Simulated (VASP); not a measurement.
# C (Fd-3m) in VASP: single point with LDA

Aim: the single point of C with LDA.

Program: VASP 6.6.1. These are calculated values, not measurements. Logs are shortened: lines on timing, memory, paths and dates and some standing lists are left out, and cuts for length are marked.

## Step 1: The cell of the first run

It takes space group Fd-3m (No. 227, cubic). Conventional cell: a = 3.531 Å, b = 3.531 Å, c = 3.531 Å, α = 90.00°, β = 90.00°, γ = 90.00°. C (site symmetry -43m) has 4 C at 1.53 Å within 2.0 Å.

## Step 2: Single point, LDA

The input, INCAR:

```
SYSTEM = C
PREC     = Accurate       ! precision mode
ENCUT    = 1300           ! plane-wave cutoff, eV
EDIFF    = 1E-6           ! SCF threshold, eV
ISMEAR   = 0              ! smearing method
SIGMA    = 0.02           ! smearing width, eV
LREAL    = .False.        ! projectors in reciprocal space
LASPH    = .True.         ! aspherical terms in the spheres
NELM     = 120            ! most SCF steps
ALGO     = Normal         ! electronic algorithm
ISIF     = 2              ! what is computed and relaxed
LWAVE    = .False.        ! write WAVECAR
LCHARG   = .False.        ! write CHGCAR
GGA      = CA             ! functional
NBANDS   = 11             ! bands
GGA_COMPAT= .False.
```

The input, KPOINTS:

```
regular mesh
0
Gamma
  12 12 12
  0 0 0
```

The input, POSCAR:

```
C
1.0
    0.0000000000      1.7657234640      1.7657234640
    1.7657234640      0.0000000000      1.7657234640
    1.7657234640      1.7657234640      0.0000000000
C
2
Direct
    0.0000000000      0.0000000000      0.0000000000
    0.2500000000      0.2500000000      0.2500000000
```

Potentials or basis: VASP PAW LDA potentials, release 64 (C_h).

The run is started by

```console
$ cat potpaw_LDA.64/C_h/POTCAR > POTCAR
$ mpirun -np 1 vasp_std > vasp.out
```

OUTCAR:

```text
SYSTEM = C
   PREC = Accurate
   ENCUT = 1300
   EDIFF = 1E-6
   ISMEAR = 0
   LREAL = .False.
   LASPH = .True.
   NELM = 120
   ISIF = 2
   GGA = CA

 ion  position               nearest neighbor table
   1  0.000  0.000  0.000-
   2  0.250  0.250  0.250-

  LATTYP: Found a face centered cubic cell.
 ALAT       =     3.5314469280

  Lattice vectors:

 A1 = (   0.0000000000,   1.7657234640,   1.7657234640)
 A2 = (   1.7657234640,   0.0000000000,   1.7657234640)
 A3 = (   1.7657234640,   1.7657234640,   0.0000000000)

Analysis of symmetry for initial positions (statically):
=====================================================================
 Subroutine PRICEL returns:
 Original cell was already a primitive cell.

 Routine SETGRP: Setting up the symmetry group for a
 face centered cubic supercell.

 Subroutine GETGRP returns: Found 48 space group operations
 (whereof 24 operations were pure point group operations)
 out of a pool of 48 trial point group operations.

The static configuration has the point symmetry T_d .
 The point group associated with its full space group is O_h .

Analysis of symmetry for dynamics (positions and initial velocities):
=====================================================================
 Subroutine PRICEL returns:
 Original cell was already a primitive cell.

 Routine SETGRP: Setting up the symmetry group for a
 face centered cubic supercell.

 Subroutine GETGRP returns: Found 48 space group operations
 (whereof 24 operations were pure point group operations)
 out of a pool of 48 trial point group operations.

The dynamic configuration has the point symmetry T_d .
 The point group associated with its full space group is O_h .

 Subroutine INISYM returns: Found 48 space group operations
 (whereof 24 operations are pure point group operations),
 and found     1 'primitive' translations

----------------------------------------------------------------------------------------

                                     Primitive cell

  volume of cell :      11.0103

  direct lattice vectors                    reciprocal lattice vectors
     0.000000000  1.765723464  1.765723464    -0.283170049  0.283170049  0.283170049
     1.765723464  0.000000000  1.765723464     0.283170049 -0.283170049  0.283170049
     1.765723464  1.765723464  0.000000000     0.283170049  0.283170049 -0.283170049

  length of vectors
     2.497110070  2.497110070  2.497110070     0.490464912  0.490464912  0.490464912

  position of ions in fractional coordinates (direct lattice)
     0.000000000  0.000000000  0.000000000
     0.250000000  0.250000000  0.250000000

  ion indices of the primitive-cell ions
   primitive index   ion index
                 1           1
                 2           2

----------------------------------------------------------------------------------------

 KPOINTS: regular mesh

Automatic generation of k-mesh.
 Grid dimensions read from file:
 generate k-points for:   12   12   12

 Generating k-lattice:

  Cartesian coordinates                     Fractional coordinates (reciprocal lattice)
    -0.023597504  0.023597504  0.023597504     0.083333333  0.000000000  0.000000000
     0.023597504 -0.023597504  0.023597504     0.000000000  0.083333333  0.000000000
     0.023597504  0.023597504 -0.023597504     0.000000000  0.000000000  0.083333333

  Length of vectors
     0.040872076  0.040872076  0.040872076

  Shift w.r.t. Gamma in fractional coordinates (k-lattice)
     0.000000000  0.000000000  0.000000000

 Subroutine IBZKPT returns following result:
 ===========================================

 Found     72 irreducible k-points:

 Following reciprocal coordinates:
            Coordinates               Weight
  0.000000  0.000000  0.000000      1.000000
  0.083333  0.000000  0.000000      8.000000
  0.166667  0.000000  0.000000      8.000000
  0.250000  0.000000  0.000000      8.000000
  0.333333  0.000000  0.000000      8.000000
  0.416667  0.000000  0.000000      8.000000
[... 16 lines left out ...]
  0.500000  0.166667  0.000000     24.000000
 -0.416667  0.166667  0.000000     24.000000
 [... further k-points ...]
   k-points           NKPTS =     72   k-points in BZ     NKDIM =     72   number of bands    NBANDS=     11
   number of dos      NEDOS =    301   number of ions     NIONS =      2
   total plane-waves  NPLWV =  27000
   dimension x,y,z NGX =    30 NGY =   30 NGZ =   30
   dimension x,y,z NGXF=    60 NGYF=   60 NGZF=   60
   ions per type =               2
   NGX,Y,Z   is equivalent  to a cutoff of  19.97, 19.97, 19.97 a.u.
   NGXF,Y,Z  is equivalent  to a cutoff of  39.95, 39.95, 39.95 a.u.
 SYSTEM =  C
   PREC   = accura    normal or accurate (medium, high low for compatibility)
   ISTART =      0    job   : 0-new  1-cont  2-samecut
   ICHARG =      2    charge: 1-file 2-atom 10-const
   ISPIN  =      1    spin polarized calculation?
   LNONCOLLINEAR =      F non collinear calculations
   LSORBIT =      F    spin-orbit coupling
   LASPH  =      T    aspherical Exc in radial PAW
   ENCUT  = 1300.0 eV  95.55 Ry    9.77 a.u.   7.34  7.34  7.34*2*pi/ulx,y,z
   NELM   =    120;   NELMIN=  2; NELMDL= -5     # of ELM steps
   EDIFF  = 0.1E-05   stopping-criterion for ELM
   LREAL  =      F    real-space projection
[... 7 lines left out ...]
   TEBEG  =    0.0;   TEEND  =   0.0 temperature during run
   PSTRESS=    0.0 pullay stress
   NELECT =       8.0000    total number of electrons
   NUPDOWN=      -1.0000    fix difference up-down
   EMIN   =  10.00;   EMAX   =-10.00  energy-range for DOS
   EFERMI =   0.00;   METHOD = LEGACY
   ISMEAR =     0;   SIGMA  =   0.02  broadening in eV -4-tet -1-fermi 0-gaus
   EFERMI_NEDOS =   21; number of points for ismear=-14 and -15
   IALGO  =     38    algorithm
   IMIX   =      4    mixing-type and parameters
     AMIX     =   0.40;   BMIX     =  1.00
     AMIX_MAG =   1.60;   BMIX_MAG =  1.00
  volume/ion in A,a.u.               =       5.51        37.15
  Fermi-wavevector in a.u.,A,eV,Ry     =   1.471766  2.781235 29.471519  2.166096
  Thomas-Fermi vector in A             =   2.586862
   LORBIT       =      0    0 simple, 1 ext, 2 COOP (PROOUT), +10 PAW based schemes
   GGA     = CA    functional components
   LHFCALC =     F    Hartree Fock is set to
   AEXX    =    0.0000 exact exchange contribution
   IVDW    =     0    specifies the selected vdW correction
   LEPSILON=     F    determine dielectric tensor
   LRPA    =     F    only Hartree local field effects (RPA)
 non-spin polarized calculation
 Gauss-broadening in eV      SIGMA  =   0.02
  energy-cutoff  :     1300.00
  volume of cell :       11.01
 maximum number of plane-waves:      1211
 NGX is ok and might be reduce to    30

 number of electron       8.0000000 magnetization

 Free energy of the ion-electron system (eV)
  ---------------------------------------------------
  ext. energy  EPLUGINS =         0.00000000
  ---------------------------------------------------
  free energy    TOTEN  =       -20.26744846 eV

  energy without entropy =      -20.26744846  energy(sigma->0) =      -20.26744846

 E-fermi :  11.5950     XC(G=0): -13.7985

 val. band max:       11.3416236948   @ k =   0.0000   0.0000   0.0000
 cond. band min:      15.5412712025   @ k =   0.3333   0.3333   0.0000
 fundamental gap:      4.1996475077
 Fermi energy:        11.5949937322

 k-point     1 :       0.0000    0.0000    0.0000
  band No.  band energies     occupation
      1     -10.3797      2.00000
      2      11.3416      2.00000
      3      11.3416      2.00000
      4      11.3416      2.00000
      5      16.9689      0.00000
      6      16.9689      0.00000
      7      16.9689      0.00000
      8      25.5779      0.00000
      9      30.7432      0.00000
     10      38.2970      0.00000
     11      38.2970      0.00000

 k-point     2 :       0.0833    0.0000    0.0000
  band No.  band energies     occupation
      1     -10.1838      2.00000
      2      10.0997      2.00000
      3      11.0089      2.00000
      4      11.0089      2.00000
      5      17.4036      0.00000
      6      17.4036      0.00000
      7      17.7225      0.00000
      8      25.6862      0.00000
      9      31.0548      0.00000
     10      35.9767      0.00000
     11      35.9767      0.00000

 k-point     3 :       0.1667    0.0000    0.0000
  band No.  band energies     occupation
      1      -9.5981      2.00000
      2       7.5384      2.00000
      3      10.2894      2.00000
      4      10.2894      2.00000
      5      18.3430      0.00000
      6      18.3430      0.00000
      7      18.9165      0.00000
      8      25.9918      0.00000
      9      31.7062      0.00000
     10      34.3333      0.00000
     11      34.3333      0.00000

 k-point     4 :       0.2500    0.0000    0.0000
  band No.  band energies     occupation
      1      -8.6301      2.00000
      2       4.6640      2.00000
      3       9.5499      2.00000
      4       9.5499      2.00000
      5      19.2090      0.00000
      6      19.2090      0.00000
      7      19.8115      0.00000
      8      26.4107      0.00000
      9      32.1473      0.00000
     10      33.9072      0.00000
     11      33.9072      0.00000
[... 239 lines left out ...]
 k-point    22 :       0.4167    0.1667    0.0000
  band No.  band energies     occupation
      1      -6.1141      2.00000
      2       1.4381      2.00000
      3       7.0275      2.00000
      4       7.1755      2.00000
      5      18.0809      0.00000
      6      22.4659      0.00000
      7      22.8208      0.00000
      8      24.1629      0.00000
      9      32.4631      0.00000
     10      34.1428      0.00000
     11      39.0259      0.00000

 k-point    23 :       0.5000    0.1667    0.0000
  band No.  band energies     occupation
      1      -4.4582      2.00000
      2      -0.8847      2.00000
      3       6.2883      2.00000
      4       7.2680      2.00000
      5      18.4940      0.00000
      6      22.1810      0.00000
      7      23.0065      0.00000
      8      25.7560      0.00000
      9      31.5329      0.00000
     10      35.4478      0.00000
     11      38.1824      0.00000

 k-point    24 :      -0.4167    0.1667    0.0000
  band No.  band energies     occupation
      1      -3.9837      2.00000
      2      -1.4471      2.00000
      3       5.7842      2.00000
      4       7.6591      2.00000
      5      18.9404      0.00000
      6      21.6815      0.00000
      7      22.9898      0.00000
      8      26.9407      0.00000
      9      30.8458      0.00000
     10      35.7338      0.00000
     11      36.1577      0.00000

 [... further k-points ...]
[... 5 lines left out ...]
  --------------------------------------------------------------------------------------
  -------------------------------------------------------------------------------------
  Total        0.0710046      0.0710046      0.0710046     -0.0000000      0.0000000     -0.0000000
  in kB       10.3323440     10.3323440     10.3323440     -0.0000000      0.0000000     -0.0000000
  external PRESSURE =      10.3323440 kB  Pullay stress =       0.0000000 kB

 VOLUME and BASIS-vectors are now :
 -----------------------------------------------------------------------------
  energy-cutoff  :     1300.00
  volume of cell :       11.01
      direct lattice vectors                 reciprocal lattice vectors
     0.000000000  1.765723464  1.765723464    -0.283170049  0.283170049  0.283170049
     1.765723464  0.000000000  1.765723464     0.283170049 -0.283170049  0.283170049
     1.765723464  1.765723464  0.000000000     0.283170049  0.283170049 -0.283170049

 POSITION                                       TOTAL-FORCE (eV/Angst)
 -----------------------------------------------------------------------------------
      0.00000      0.00000      0.00000         0.000000      0.000000      0.000000
      0.88286      0.88286      0.88286        -0.000000     -0.000000     -0.000000
 -----------------------------------------------------------------------------------
    total drift:                                0.000000     -0.000000      0.000000

  FREE ENERGIE OF THE ION-ELECTRON SYSTEM (eV)
  ---------------------------------------------------
  free  energy   TOTEN  =       -20.2674484587 eV

  energy  without entropy=      -20.2674484587  energy(sigma->0) =      -20.26744846
```

Wall time 16 s (1 thread of AMD EPYC 7R13 (Zen 3), shared host); peak memory 0.12 GiB.

Results:

| Item | Value |
| --- | --- |
| Free energy | -20.2674 eV |
| Pressure | 1.0 GPa |
| Band gap on the k mesh | 4.20 eV (least direct gap 5.63 eV) |

A k mesh can miss the band edges.
